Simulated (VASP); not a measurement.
Set up this calculation in VASP 6.6.1, as the native input.

* Task: single point
* Functional: LDA
* Potentials or basis: VASP PAW LDA potentials, release 64 (Hf_pv)
* Cutoff: 500 eV
* k mesh: 18 × 18 × 18
* Occupations: gaussian, width 0.05 eV
* Spin: no spin polarisation
* Dipole correction: no
* Further INCAR settings: ALGO = Normal; EDIFF = 1e-06; NBANDS = 11

The structure of Hf lies in POSCAR:

```
Hf
1.0
   -1.6572452869      1.6572452869      1.6572452869
    1.6572452869     -1.6572452869      1.6572452869
    1.6572452869      1.6572452869     -1.6572452869
Hf
1
Direct
    0.0000000000      0.0000000000      0.0000000000
```

This isn't the form of Hf at room conditions, which is hcp.

One way to write it, as run:

INCAR

```
SYSTEM = Hf
ALGO = Normal
EDIFF = 1E-6
ENCUT = 500
GGA = CA
GGA_COMPAT = .FALSE.
ISIF = 2
ISMEAR = 0
LASPH = .TRUE.
LCHARG = .TRUE.
LELF = .TRUE.
LREAL = .FALSE.
LVHAR = .TRUE.
LWAVE = .FALSE.
NBANDS = 11
NELM = 120
PREC = Accurate
SIGMA = 0.05
```

KPOINTS

```
k-points
0
G
  18 18 18
  0 0 0
```

Potentials or basis: VASP PAW LDA potentials, release 64 (Hf_pv).

The run is started by

```console
$ cat potpaw_LDA.64/Hf_pv/POTCAR > POTCAR
$ mpirun -np 1 vasp_std > vasp.out
```

Results of the run:

The pressure is 15.3 GPa and the band gap on the k mesh is zero (bands 5 and 6 overlap by 2.47 eV).

Caveat: the cell stands under pressure; spin-orbit coupling is left out, which moves the levels of the heavy elements.

Run time: 32 s on 1 thread of AMD EPYC (Zen 3) (shared host), peak memory 0.13 GiB.
